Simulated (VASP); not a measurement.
# Si16Ge (a cell with a defect): single point with PBE

System: Si16Ge (a cell with a defect).

```
Si Ge
1.0
     0.00000    5.43000    5.43000
     5.43000    0.00000    5.43000
     5.43000    5.43000    0.00000
Si Ge
16 1
Direct
  0.99988 0.99992 0.98743
  0.14228 0.14228 0.07338
  0.01706 0.01710 0.44891
  0.11687 0.11680 0.61628
  0.99989 0.51298 0.98736
  0.10581 0.62947 0.13541
  0.96042 0.51558 0.50848
  0.11702 0.65015 0.61619
  0.51299 0.99996 0.98726
  0.62942 0.10596 0.13528
  0.51555 0.96043 0.50832
  0.65005 0.11710 0.61608
  0.47409 0.47420 0.07761
  0.62944 0.62951 0.13516
  0.51569 0.51589 0.50818
  0.60062 0.60071 0.69809
  0.32595 0.32600 0.52217
```

```yaml
Program: VASP 6.6.1
Task: single point
Functional: PBE
Potentials_or_basis: VASP PAW PBE potentials, release 64 (Si, Ge_d)
Cutoff: 520 eV
k_mesh: 2 × 2 × 2
Occupations: gaussian, width 0.02 eV
Spin: no spin polarisation
```

| Item | Value |
| --- | --- |
| Pressure | 5.6 GPa |
| Largest force | 0.025 eV/Å |
| Band gap on the k mesh | 0.02 eV |

Forces on the atoms (eV/Å):
```
Si  -0.004 -0.005  0.010
Si   0.006  0.006 -0.007
Si   0.006  0.007 -0.006
Si  -0.001  0.001 -0.003
Si  -0.010 -0.005  0.005
Si   0.000 -0.001  0.001
Si  -0.009  0.002  0.006
Si   0.001  0.001  0.000
Si  -0.005 -0.009  0.005
Si   0.000  0.000  0.000
Si   0.000 -0.009  0.003
Si   0.002  0.000 -0.002
Si   0.014  0.014 -0.014
Si   0.000  0.000  0.000
Si  -0.003 -0.006  0.002
Si  -0.008 -0.010  0.007
Ge   0.010  0.013 -0.007
```

Stress tensor (GPa, compression positive):
```
 5.63 -0.64  0.67
-0.64  5.61  0.65
 0.67  0.65  5.64
```

Levels at points of the mesh, in eV from the valence-band top:
```tsv
k point	band 35	band 36	band 37	band 38	band 39	band 40	band 41	band 42	band 43	band 44
(0.00, 0.00, 0.00)	-1.33	-1.05	-0.49	-0.48	-0.47	0.02	0.02	0.35	0.35	0.85
(0.50, 0.00, 0.00)	-1.35	-1.33	-1.26	-0.77	-0.21	0.32	0.83	0.97	1.16	1.39
(0.00, 0.50, 0.00)	-1.35	-1.33	-1.26	-0.77	-0.21	0.31	0.83	0.96	1.16	1.39
(0.00, 0.00, 0.50)	-1.22	-1.22	-1.14	-1.14	-0.12	0.52	0.52	1.26	1.33	1.33
(0.50, 0.50, 0.50)	-1.35	-1.33	-1.27	-0.77	-0.21	0.31	0.83	0.96	1.16	1.39
(0.50, 0.50, 0.00)	-1.87	-1.74	-1.63	-0.68	0.00	0.53	1.42	1.54	1.83	1.97
(0.00, 0.50, 0.50)	-1.86	-1.74	-1.63	-0.68	0.00	0.53	1.42	1.54	1.83	1.97
(0.50, 0.00, 0.50)	-1.86	-1.74	-1.63	-0.68	0.00	0.53	1.43	1.54	1.82	1.98
```

It took 3.7 min on 1 thread of Intel(R) Xeon(R) 6975P-C (Granite Rapids), with other jobs on the host, peak memory 0.48 GiB.

Caveat: the k points lie up to 0.50 Å⁻¹ apart.
